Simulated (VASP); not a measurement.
# Cu5SnO2 (P-3m1) in VASP: notebook, part 2 of 2

VASP 6.6.1. The steps go on from the part before.

## Step 3: Single point, PBE

Input file INCAR:

```
ALGO = Normal
EDIFF = 1E-7
ENCUT = 520
GGA = PE
ISIF = 2
ISMEAR = 0
LASPH = True
LCHARG = True
LELF = True
LREAL = False
LVHAR = True
LWAVE = False
NBANDS = 50
NELM = 80
PREC = Accurate
SIGMA = 0.1
```

Input file KPOINTS:

```
k-points
0
Gamma
  12 12 4
```

Input file POSCAR:

```
Cu5SnO2
1.0
    3.1206865119      0.0000000000      0.0000000000
   -1.5603432559      2.7025937966      0.0000000000
    0.0000000000      0.0000000000     13.3770624279
Cu Sn O
5 1 2
Direct
    0.6666666667      0.3333333333      0.7528432639
    0.3333333333      0.6666666667      0.2471567361
    0.6666666667      0.3333333333      0.3727507469
    0.0000000000      0.0000000000      0.5000000000
    0.3333333333      0.6666666667      0.6272492531
    0.0000000000      0.0000000000      0.0000000000
    0.6666666667      0.3333333333      0.9139926877
    0.3333333333      0.6666666667      0.0860073123
```

Potentials or basis: VASP PAW PBE potentials, release 64 (Cu, Sn_d, O).

Launch:

```bash
$ cat potpaw_PBE.64/Cu/POTCAR potpaw_PBE.64/Sn_d/POTCAR potpaw_PBE.64/O/POTCAR > POTCAR
$ mpirun -np 1 vasp_std > vasp.out
```

OUTCAR:

```text
EDIFF = 1E-7
   ENCUT = 520
   GGA = PE
   ISIF = 2
   ISMEAR = 0
   LASPH = True
   LREAL = False
   NELM = 80
   PREC = Accurate

 ion  position               nearest neighbor table
   1  0.667  0.333  0.753-   7 2.16   5 2.46   5 2.46   5 2.46
   2  0.333  0.667  0.247-   8 2.16   3 2.46   3 2.46   3 2.46
   3  0.667  0.333  0.373-   2 2.46   2 2.46   2 2.46   4 2.48   4 2.48   4 2.48
   4  0.000  0.000  0.500-   3 2.48   5 2.48   3 2.48   5 2.48   3 2.48   5 2.48
   5  0.333  0.667  0.627-   1 2.46   1 2.46   1 2.46   4 2.48   4 2.48   4 2.48
   6  0.000  0.000  0.000-   7 2.14   8 2.14   7 2.14   8 2.14   7 2.14   8 2.14
   7  0.667  0.333  0.914-   6 2.14   6 2.14   6 2.14   1 2.16
   8  0.333  0.667  0.086-   6 2.14   6 2.14   6 2.14   2 2.16

  LATTYP: Found a hexagonal cell.
 ALAT       =     3.1206865119
 C/A-ratio  =     4.2865768083

  Lattice vectors:

 A1 = (   3.1206865119,   0.0000000000,   0.0000000000)
 A2 = (  -1.5603432559,   2.7025937966,   0.0000000000)
 A3 = (   0.0000000000,   0.0000000000,  13.3770624279)

Analysis of symmetry for initial positions (statically):
=====================================================================
 Subroutine PRICEL returns:
 Original cell was already a primitive cell.

 Routine SETGRP: Setting up the symmetry group for a
 hexagonal supercell.

 Subroutine GETGRP returns: Found 12 space group operations
 (whereof 12 operations were pure point group operations)
 out of a pool of 24 trial point group operations.

The static configuration has the point symmetry D_3d.

Analysis of symmetry for dynamics (positions and initial velocities):
=====================================================================
 Subroutine PRICEL returns:
 Original cell was already a primitive cell.

 Routine SETGRP: Setting up the symmetry group for a
 hexagonal supercell.

[... 138 lines left out ...]
  Fermi-wavevector in a.u.,A,eV,Ry     =   1.465905  2.770160 29.237269  2.148879
  Thomas-Fermi vector in A             =   2.581706
   LORBIT       =      0    0 simple, 1 ext, 2 COOP (PROOUT), +10 PAW based schemes
   GGA     = PE    functional components
   LHFCALC =     F    Hartree Fock is set to
   AEXX    =    0.0000 exact exchange contribution
   IVDW    =     0    specifies the selected vdW correction
   LEPSILON=     F    determine dielectric tensor
   LRPA    =     F    only Hartree local field effects (RPA)
 non-spin polarized calculation
 Gauss-broadening in eV      SIGMA  =   0.10
  energy-cutoff  :      520.00
  volume of cell :      112.82
 maximum number of plane-waves:      3060
   NGX = 11   NGY = 11   NGZ = 49

 number of electron      80.9999930 magnetization

 Free energy of the ion-electron system (eV)
  ---------------------------------------------------
  ext. energy  EPLUGINS =         0.00000000
  ---------------------------------------------------
  free energy    TOTEN  =       -34.04691177 eV

  energy without entropy =      -34.04094758  energy(sigma->0) =      -34.04392967

 E-fermi :   6.3846     XC(G=0): -11.1953

 val. band max:        6.3784848039   @ k =   0.1667   0.0833   0.2500
 cond. band min:       6.3864545070   @ k =   0.4167   0.1667   0.5000
 fundamental gap:      0.0079697031
 Fermi energy:         6.3846276497

 k-point     1 :       0.0000    0.0000    0.0000
  band No.  band energies     occupation
      1     -17.3856      2.00000
      2     -17.3195      2.00000
      3     -17.3195      2.00000
      4     -17.0509      2.00000
      5     -17.0509      2.00000
      6     -15.8016      2.00000
[... 1261 lines left out ...]
     49      14.7698      0.00000
     50      15.8438      0.00000

 [... further k-points ...]

------------------------ aborting loop because EDIFF is reached ----------------------------------------

  FORCE on cell =-STRESS in cart. coord.  units (eV):
  Direction    XX          YY          ZZ          XY          YZ          ZX
  --------------------------------------------------------------------------------------
  -------------------------------------------------------------------------------------
  Total        0.3249806      0.3249806      0.2832610      0.0000000     -0.0000000      0.0000000
  in kB        4.6150498      4.6150498      4.0225899      0.0000000     -0.0000000      0.0000000
  external PRESSURE =       4.4175632 kB  Pullay stress =       0.0000000 kB

 VOLUME and BASIS-vectors are now :
 -----------------------------------------------------------------------------
  energy-cutoff  :      520.00
  volume of cell :      112.82
      direct lattice vectors                 reciprocal lattice vectors
     3.120686512  0.000000000  0.000000000     0.320442312  0.185007455  0.000000000
    -1.560343256  2.702593797  0.000000000     0.000000000  0.370014910  0.000000000
     0.000000000  0.000000000 13.377062428     0.000000000  0.000000000  0.074754828

 POSITION                                       TOTAL-FORCE (eV/Angst)
 -----------------------------------------------------------------------------------
      1.56034      0.90086     10.07083        -0.000000     -0.000000      0.011430
     -0.00000      1.80173      3.30623         0.000000      0.000000     -0.011430
      1.56034      0.90086      4.98631         0.000000      0.000000     -0.000507
      0.00000      0.00000      6.68853         0.000000      0.000000      0.000000
     -0.00000      1.80173      8.39075        -0.000000      0.000000      0.000507
      0.00000      0.00000      0.00000         0.000000      0.000000      0.000000
      1.56034      0.90086     12.22654        -0.000000     -0.000000     -0.059336
     -0.00000      1.80173      1.15053         0.000000      0.000000      0.059336
 -----------------------------------------------------------------------------------
    total drift:                                0.000000      0.000000      0.000000

  FREE ENERGIE OF THE ION-ELECTRON SYSTEM (eV)
  ---------------------------------------------------
  free  energy   TOTEN  =       -34.0469117675 eV

  energy  without entropy=      -34.0409475753  energy(sigma->0) =      -34.04392967
```

OSZICAR:

```text
N       E                     dE             d eps       ncg     rms          rms(c)
DAV:   1     0.903564438094E+03    0.90356E+03   -0.35322E+04  6980   0.261E+03
DAV:   2     0.145580385023E+03   -0.75798E+03   -0.72415E+03  6932   0.594E+02
[... 12 lines left out ...]
DAV:  15    -0.340469092913E+02   -0.13715E-04   -0.42534E-04 11218   0.232E-01    0.154E-02
DAV:  16    -0.340469117717E+02   -0.24804E-05   -0.77470E-05  9070   0.152E-01    0.729E-03
DAV:  17    -0.340469124883E+02   -0.71662E-06   -0.12388E-05  9326   0.614E-02    0.500E-03
DAV:  18    -0.340469122157E+02    0.27263E-06   -0.64396E-06  9624   0.437E-02    0.379E-03
DAV:  19    -0.340469117443E+02    0.47132E-06   -0.17563E-06  9406   0.179E-02    0.414E-04
DAV:  20    -0.340469117675E+02   -0.23132E-07   -0.12033E-07  5064   0.545E-03
   1 F= -.34046912E+02 E0= -.34043930E+02  d E =-.596419E-02
```

Wall time 15 min (1 thread of AMD EPYC 7R13, shared host); peak memory 0.45 GiB.

Results:

```
Free energy            : -34.0469 eV
Pressure               : 0.4 GPa
Largest force          : 0.059 eV/Å
Band gap on the k mesh : zero (an odd number of electrons rules out a gap without spin polarisation)
```

Forces in eV/Å, atoms in the order of the input:
```
Cu   0.000  0.000  0.011
Cu   0.000  0.000 -0.011
Cu   0.000  0.000 -0.001
Cu   0.000  0.000  0.000
Cu   0.000  0.000  0.001
Sn   0.000  0.000  0.000
O    0.000  0.000 -0.059
O    0.000  0.000  0.059
```

Caveat: spin-orbit coupling is left out, which moves the levels of the heavy elements.

## Step 4: Relaxation of cell and atoms, PBE

Input file INCAR:

```
ALGO = Normal ; EDIFF = 1E-7
EDIFFG = -0.001 ; ENCUT = 600
GGA = PE ; GGA_COMPAT = False
IBRION = 2 ; ISIF = 3
ISMEAR = 0 ; LASPH = True
LCHARG = False ; LREAL = False
LWAVE = False ; NELM = 120
NELMIN = 4 ; NSW = 80
PREC = Accurate ; SIGMA = 0.1
```

KPOINTS is that of step 3.

Input file POSCAR:

```
Cu5SnO2
1.0
    3.1187593515      0.0000000000      0.0000000000
   -1.5593796757      2.7009248266      0.0000000000
    0.0000000000      0.0000000000     13.3871863950
Cu Sn O
5 1 2
Direct
    0.6666666667      0.3333333333      0.7529191236
    0.3333333333      0.6666666667      0.2470808764
    0.6666666667      0.3333333333      0.3727081113
    0.0000000000      0.0000000000      0.5000000000
    0.3333333333      0.6666666667      0.6272918887
    0.0000000000      0.0000000000      0.0000000000
    0.6666666667      0.3333333333      0.9139546021
    0.3333333333      0.6666666667      0.0860453979
```

Launch:

```bash
$ cat potpaw_PBE.64/Cu/POTCAR potpaw_PBE.64/Sn_d/POTCAR potpaw_PBE.64/O/POTCAR > POTCAR
$ mpirun -np 1 vasp_std > vasp.out
```

It took 2 h on 1 thread of Oxide Virtual Turin-like, shared host; peak memory 0.53 GiB.

The run converged. Its results:

```yaml
Free_energy: -34.0522 eV
Relaxed_volume: 14.14 Å³/atom
Relaxed_cell: a = 3.126 Å, b = 3.126 Å, c = 13.373 Å, α = 90.00°, β = 90.00°, γ = 120.00°
Space_group_after_relaxing_to_0.1_Å: P-3m1 (No. 164)
Energy_gained_by_relaxing: 0.1 meV/atom
Ionic_steps: 15
Pressure_after_relaxing: 0.0 GPa
Band_gap_on_the_k_mesh: zero (an odd number of electrons rules out a gap without spin polarisation)
```

Step by step:
```
step  energy change (eV)  largest force (eV/Å)  pressure (GPa)  volume (Å³)
   1              0.0000                0.0556            0.43       112.77
   2             -0.0006                0.0045           -0.21       113.39
   3             -0.0007                0.0138           -0.02       113.20
   4             -0.0007                0.0124           -0.04       113.21
   5             -0.0008                0.0078           -0.03       113.20
   6             -0.0008                0.0019           -0.01       113.18
   7             -0.0008                0.0105           -0.01       113.14
   8             -0.0009                0.0040           -0.02       113.16
   9             -0.0009                0.0007            0.03       113.13
  10             -0.0009                0.0017            0.01       113.14
  11             -0.0009                0.0006            0.01       113.15
  12             -0.0009                0.0028            0.01       113.16
  13             -0.0009                0.0016           -0.01       113.16
  14             -0.0009                0.0008           -0.01       113.15
  15             -0.0009                0.0008            0.00       113.15
```

Final structure:
```
Cu Sn O
1.0
     3.12570    0.00000    0.00000
    -1.56285    2.70693    0.00000
     0.00000    0.00000   13.37309
Cu Sn O
5 1 2
Direct
  0.66667 0.33333 0.75300
  0.33333 0.66667 0.24700
  0.66667 0.33333 0.37268
  0.00000 0.00000 0.50000
  0.33333 0.66667 0.62732
  0.00000 0.00000 0.00000
  0.66667 0.33333 0.91364
  0.33333 0.66667 0.08636
```

Levels at points of the mesh, in eV from the Fermi level:
| k point | band 37 | band 38 | band 39 | band 40 | band 41 | band 42 | band 43 | band 44 | band 45 | band 46 |
| --- | --- | --- | --- | --- | --- | --- | --- | --- | --- | --- |
| (0.00, 0.00, 0.00) | -1.51 | -1.42 | -1.42 | -1.04 | -1.04 | -0.85 | 0.42 | 1.60 | 4.20 | 5.61 |
| (0.50, 0.00, 0.00) | -1.41 | -1.03 | -0.65 | -0.41 | 0.07 | 0.27 | 1.27 | 1.54 | 2.30 | 2.97 |
| (0.00, 0.00, 0.50) | -1.51 | -1.42 | -1.42 | -1.21 | -1.04 | -1.04 | 0.96 | 1.35 | 4.10 | 5.62 |
| (0.50, 0.00, 0.50) | -1.43 | -1.04 | -0.69 | -0.35 | -0.12 | 0.65 | 0.87 | 1.80 | 2.04 | 3.30 |

Caveat: spin-orbit coupling is left out, which moves the levels of the heavy elements.

## Step 5: Overview

| task | cell | cutoff (eV) | gap on the mesh (eV) | pressure (GPa) | largest force (eV/Å) |
| --- | --- | --- | --- | --- | --- |
| single point | a = 3.119, b = 3.119, c = 13.387 Å, angles 90.0, 90.0, 120.0°, 8 atoms, atomic positions A | 520 | none | 0.4 | 0.06 |
| single point | a = 3.121, b = 3.121, c = 13.377 Å, angles 90.0, 90.0, 120.0°, 8 atoms, atomic positions B | 520 | none | 0.4 | 0.06 |
| relaxation of cell and atoms | relaxed from a = 3.119, b = 3.119, c = 13.387 Å, angles 90.0, 90.0, 120.0°, 8 atoms, atomic positions A | 600 | none | 0.0 | - |

Alike in all rows: level PBE; potentials or basis VASP PAW PBE potentials, release 64 (Cu, Sn_d, O); no spin polarisation; k mesh 12 × 12 × 4; smearing gaussian 0.1 eV.

Caveats: spin-orbit coupling is left out, which moves the levels of the heavy elements.

Absolute energies hang on the potentials; compare differences alone.
